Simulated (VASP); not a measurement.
# BP (r.bp) in VASP: single point with PBE

Aim: the single point of BP (r.bp) with PBE.

All numbers are computed with VASP 6.6.1; they aren't measurements. Logs are shortened: lines on timing, memory, paths and dates and some standing lists are left out, and cuts for length are marked.

### Step 1. The cell of the first run

The cell holds a slab with vacuum, 2 atoms: a = 3.140 Å, b = 3.140 Å, c = 18.200 Å, α = 90.00°, β = 90.00°, γ = 120.00°.

### Step 2. Single point, PBE

Contents of INCAR:

```
PREC     = Accurate       # precision mode
ENCUT    = 420            # plane-wave cutoff, eV
EDIFF    = 1E-6           # SCF threshold, eV
ISMEAR   = 0              # smearing method
SIGMA    = 0.04           # smearing width, eV
LREAL    = F              # projectors in reciprocal space
LASPH    = T              # aspherical terms in the spheres
NELM     = 120            # most SCF steps
ALGO     = Normal         # electronic algorithm
ISIF     = 2              # what is computed and relaxed
LWAVE    = F              # write WAVECAR
LCHARG   = F              # write CHGCAR
LDIPOL   = T            
IDIPOL   = 3            
DIPOL    = 0.5 0.5 0.609
GGA      = PE             # functional
NBANDS   = 11             # bands
GGA_COMPAT= F            
NELMDL   = -8
```

Contents of KPOINTS:

```
regular mesh
0
Gamma
  12 12 1
```

Contents of POSCAR:

```
BP
1.0
    3.1398985199      0.0000000000      0.0000000000
   -1.5699492600      2.7192318836      0.0000000000
    0.0000000000      0.0000000000     18.2000000000
B P
1 1
Direct
    0.0000000000      0.0000000000      0.6091567885
    0.6666666667      0.3333333333      0.6091266668
```

Potentials or basis: VASP PAW PBE potentials, release 64 (B, P).

The run is started by

```console
$ cat potpaw_PBE.64/B/POTCAR potpaw_PBE.64/P/POTCAR > POTCAR
$ mpirun -np 1 vasp_std > vasp.out
```

OUTCAR:

```text
PREC = Accurate
   ENCUT = 420
   EDIFF = 1E-6
   ISMEAR = 0
   LREAL = F
   LASPH = T
   NELM = 120
   ISIF = 2
   GGA = PE
   NELMDL = -8

 ion  position               nearest neighbor table
   1  0.000  0.000  0.609-   2 1.81   2 1.81   2 1.81
   2  0.667  0.333  0.609-   1 1.81   1 1.81   1 1.81

  LATTYP: Found a hexagonal cell.
 ALAT       =     3.1398985199
 C/A-ratio  =     5.7963656738

  Lattice vectors:

 A1 = (   3.1398985199,   0.0000000000,   0.0000000000)
 A2 = (  -1.5699492600,   2.7192318836,   0.0000000000)
 A3 = (   0.0000000000,   0.0000000000,  18.2000000000)

Analysis of symmetry for initial positions (statically):
=====================================================================
 Subroutine PRICEL returns:
 Original cell was already a primitive cell.

 Routine SETGRP: Setting up the symmetry group for a
 hexagonal supercell.

 Subroutine GETGRP returns: Found  6 space group operations
 (whereof  6 operations were pure point group operations)
 out of a pool of 24 trial point group operations.

The static configuration has the point symmetry C_3v.

Analysis of symmetry for dynamics (positions and initial velocities):
=====================================================================
 Subroutine PRICEL returns:
 Original cell was already a primitive cell.

 Routine SETGRP: Setting up the symmetry group for a
 hexagonal supercell.

 Subroutine GETGRP returns: Found  6 space group operations
 (whereof  6 operations were pure point group operations)
 out of a pool of 24 trial point group operations.

The dynamic configuration has the point symmetry C_3v.

 Subroutine INISYM returns: Found  6 space group operations
 (whereof  6 operations are pure point group operations),
 and found     1 'primitive' translations

----------------------------------------------------------------------------------------

                                     Primitive cell

  volume of cell :     155.3936

  direct lattice vectors                    reciprocal lattice vectors
     3.139898520  0.000000000  0.000000000     0.318481630  0.183875455  0.000000000
    -1.569949260  2.719231884  0.000000000     0.000000000  0.367750910  0.000000000
     0.000000000  0.000000000 18.200000000     0.000000000  0.000000000  0.054945055

  length of vectors
     3.139898520  3.139898520 18.200000000     0.367750910  0.367750910  0.054945055

  position of ions in fractional coordinates (direct lattice)
     0.000000000  0.000000000  0.609156789
     0.666666667  0.333333333  0.609126667

  ion indices of the primitive-cell ions
   primitive index   ion index
                 1           1
                 2           2

----------------------------------------------------------------------------------------

 KPOINTS: regular mesh

Automatic generation of k-mesh.
 Grid dimensions read from file:
 generate k-points for:   12   12    1

 Generating k-lattice:

  Cartesian coordinates                     Fractional coordinates (reciprocal lattice)
     0.026540136  0.015322955  0.000000000     0.083333333  0.000000000  0.000000000
     0.000000000  0.030645909  0.000000000     0.000000000  0.083333333  0.000000000
     0.000000000  0.000000000  0.054945055     0.000000000  0.000000000  1.000000000

  Length of vectors
     0.030645909  0.030645909  0.054945055

  Shift w.r.t. Gamma in fractional coordinates (k-lattice)
     0.000000000  0.000000000  0.000000000

 Subroutine IBZKPT returns following result:
 ===========================================

 Found     19 irreducible k-points:

 Following reciprocal coordinates:
            Coordinates               Weight
  0.000000  0.000000  0.000000      1.000000
  0.083333  0.000000  0.000000      6.000000
  0.166667  0.000000  0.000000      6.000000
  0.250000  0.000000  0.000000      6.000000
  0.333333  0.000000  0.000000      6.000000
  0.416667  0.000000  0.000000      6.000000
[... 11 lines left out ...]
  0.333333  0.250000  0.000000     12.000000
  0.333333  0.333333  0.000000      2.000000
   k-points           NKPTS =     19   k-points in BZ     NKDIM =     19   number of bands    NBANDS=     11
   number of dos      NEDOS =    301   number of ions     NIONS =      2
   total plane-waves  NPLWV =  72576
   dimension x,y,z NGX =    24 NGY =   24 NGZ =  126
   dimension x,y,z NGXF=    48 NGYF=   48 NGZF=  252
   ions per type =               1   1
   NGX,Y,Z   is equivalent  to a cutoff of  12.71, 12.71, 11.51 a.u.
   NGXF,Y,Z  is equivalent  to a cutoff of  25.41, 25.41, 23.02 a.u.
 SYSTEM =  unknown system
   PREC   = accura    normal or accurate (medium, high low for compatibility)
   ISTART =      0    job   : 0-new  1-cont  2-samecut
   ICHARG =      2    charge: 1-file 2-atom 10-const
   ISPIN  =      1    spin polarized calculation?
   LNONCOLLINEAR =      F non collinear calculations
   LSORBIT =      F    spin-orbit coupling
   LASPH  =      T    aspherical Exc in radial PAW
   ENCUT  =  420.0 eV  30.87 Ry    5.56 a.u.   5.25  5.25 30.41*2*pi/ulx,y,z
   NELM   =    120;   NELMIN=  2; NELMDL= -8     # of ELM steps
   EDIFF  = 0.1E-05   stopping-criterion for ELM
   LREAL  =      F    real-space projection
   EDIFFG = 0.1E-04   stopping-criterion for IOM
   NSW    =      0    number of steps for IOM
   IBRION =     -1    ionic relax: 0-MD 1-quasi-New 2-CG
   NFREE  =      0    steps in history (QN), initial steepest desc. (CG)
   ISIF   =      2    stress and relaxation
   ISYM   =      2    0-nonsym 1-usesym 2-fastsym
   POTIM  = 0.5000    time-step for ionic-motion
   TEBEG  =    0.0;   TEEND  =   0.0 temperature during run
   PSTRESS=    0.0 pullay stress
   NELECT =       8.0000    total number of electrons
   NUPDOWN=      -1.0000    fix difference up-down
   EMIN   =  10.00;   EMAX   =-10.00  energy-range for DOS
   EFERMI =   0.00;   METHOD = LEGACY
   ISMEAR =     0;   SIGMA  =   0.04  broadening in eV -4-tet -1-fermi 0-gaus
   EFERMI_NEDOS =   21; number of points for ismear=-14 and -15
   IALGO  =     38    algorithm
   IMIX   =      4    mixing-type and parameters
     AMIX     =   0.40;   BMIX     =  1.00
     AMIX_MAG =   1.60;   BMIX_MAG =  1.00
  volume/ion in A,a.u.               =      77.70       524.32
  Fermi-wavevector in a.u.,A,eV,Ry     =   0.609014  1.150869  5.046370  0.370898
  Thomas-Fermi vector in A             =   1.664054
   LORBIT       =      0    0 simple, 1 ext, 2 COOP (PROOUT), +10 PAW based schemes
   GGA     = PE    functional components
   LHFCALC =     F    Hartree Fock is set to
   AEXX    =    0.0000 exact exchange contribution
   IVDW    =     0    specifies the selected vdW correction
   LEPSILON=     F    determine dielectric tensor
   LRPA    =     F    only Hartree local field effects (RPA)
 non-spin polarized calculation
 Gauss-broadening in eV      SIGMA  =   0.04
  energy-cutoff  :      420.00
  volume of cell :      155.39
 maximum number of plane-waves:      3068
 NGX is ok and might be reduce to    24
   NGX = 11   NGY = 11   NGZ = 61

 dipolmoment           0.000000      0.000000     -0.000007 electrons x Angstroem

 number of electron       8.0000001 magnetization

 dipolmoment           0.000000      0.000000      0.000014 electrons x Angstroem

 Free energy of the ion-electron system (eV)
  ---------------------------------------------------
  ext. energy  EPLUGINS =         0.00000000
  ---------------------------------------------------
  free energy    TOTEN  =       -12.11474445 eV

  energy without entropy =      -12.11474445  energy(sigma->0) =      -12.11474445

 E-fermi :  -3.0085     XC(G=0):  -2.3836

 val. band max:       -3.1934299227   @ k =   0.3333   0.3333   0.0000
 cond. band min:      -2.3644869185   @ k =   0.3333   0.3333   0.0000
 fundamental gap:      0.8289430043
 Fermi energy:        -3.0084799001

 k-point     1 :       0.0000    0.0000    0.0000
  band No.  band energies     occupation
      1     -17.2435      2.00000
      2      -7.6390      2.00000
      3      -4.8072      2.00000
      4      -4.8072      2.00000
      5       0.4287      0.00000
      6       1.6189      0.00000
      7       1.6638      0.00000
      8       1.6638      0.00000
      9       1.9705      0.00000
     10       3.1206      0.00000
     11       3.3116      0.00000

 k-point     2 :       0.0833    0.0000    0.0000
  band No.  band energies     occupation
      1     -17.1323      2.00000
      2      -7.5181      2.00000
      3      -5.3478      2.00000
      4      -5.0256      2.00000
      5       0.5553      0.00000
      6       1.4916      0.00000
      7       1.7570      0.00000
      8       2.1188      0.00000
      9       2.1199      0.00000
     10       3.4486      0.00000
     11       3.4569      0.00000

 k-point     3 :       0.1667    0.0000    0.0000
  band No.  band energies     occupation
      1     -16.8013      2.00000
      2      -7.1580      2.00000
      3      -6.6394      2.00000
      4      -5.5276      2.00000
      5       0.8424      0.00000
      6       1.1995      0.00000
      7       2.1689      0.00000
      8       2.5428      0.00000
      9       3.3297      0.00000
     10       3.7949      0.00000
     11       3.9839      0.00000
[... 197 lines left out ...]
 k-point    18 :       0.3333    0.2500    0.0000
  band No.  band energies     occupation
      1     -13.8398      2.00000
      2     -11.1912      2.00000
      3      -9.2780      2.00000
      4      -3.7481      2.00000
      5      -1.8588      0.00000
      6       3.5308      0.00000
      7       3.5628      0.00000
      8       5.0122      0.00000
      9       6.1974      0.00000
     10       6.8911      0.00000
     11       7.1828      0.00000

 k-point    19 :       0.3333    0.3333    0.0000
  band No.  band energies     occupation
      1     -13.5530      2.00000
      2     -11.2474      2.00000
      3      -9.7625      2.00000
      4      -3.1934      2.00000
      5      -2.3645      0.00000
      6       3.1440      0.00000
      7       4.3642      0.00000
      8       5.4918      0.00000
      9       6.8385      0.00000
     10       7.8328      0.00000
     11       7.8864      0.00000

------------------------ aborting loop because EDIFF is reached ----------------------------------------

 vacuum level on the upper side and lower side of the slab       (xc-potential included)        -0.200        -0.204

  FORCE on cell =-STRESS in cart. coord.  units (eV):
  Direction    XX          YY          ZZ          XY          YZ          ZX
  --------------------------------------------------------------------------------------
  -------------------------------------------------------------------------------------
  Total        2.5044504      2.5044504     -0.0040966     -0.0000000      0.0000000      0.0000000
  in kB       25.8219936     25.8219936     -0.0422376     -0.0000000      0.0000000      0.0000000
  external PRESSURE =      17.2005832 kB  Pullay stress =       0.0000000 kB

 VOLUME and BASIS-vectors are now :
 -----------------------------------------------------------------------------
  energy-cutoff  :      420.00
  volume of cell :      155.39
      direct lattice vectors                 reciprocal lattice vectors
     3.139898520  0.000000000  0.000000000     0.318481630  0.183875455  0.000000000
    -1.569949260  2.719231884  0.000000000     0.000000000  0.367750910  0.000000000
     0.000000000  0.000000000 18.200000000     0.000000000  0.000000000  0.054945055

 POSITION                                       TOTAL-FORCE (eV/Angst)
 -----------------------------------------------------------------------------------
      0.00000      0.00000     11.08665        -0.000000      0.000000     -0.001181
      1.56995      0.90641     11.08611         0.000000      0.000000      0.001181
 -----------------------------------------------------------------------------------
    total drift:                                0.000000     -0.000000      0.000003

  FREE ENERGIE OF THE ION-ELECTRON SYSTEM (eV)
  ---------------------------------------------------
  free  energy   TOTEN  =       -12.1147444452 eV

  energy  without entropy=      -12.1147444452  energy(sigma->0) =      -12.11474445

 vacuum level on the upper side and lower side of the slab         1.715         1.712
```

Wall time 30 s (1 thread of Intel Xeon 6975P-C, shared host); peak memory 0.25 GiB.

What came out:

```yaml
Free_energy: -12.1147 eV
Band_gap_on_the_k_mesh: 0.83 eV, direct
```

Levels at points of the mesh, in eV from the valence-band top:
```csv
k point,band 1,band 2,band 3,band 4,band 5,band 6,band 7,band 8
"(0.00, 0.00, 0.00)",-14.05,-4.45,-1.61,-1.61,3.62,4.81,4.86,4.86
"(0.50, 0.00, 0.00)",-11.06,-8.57,-3.72,-1.15,1.42,3.06,7.92,8.87
```
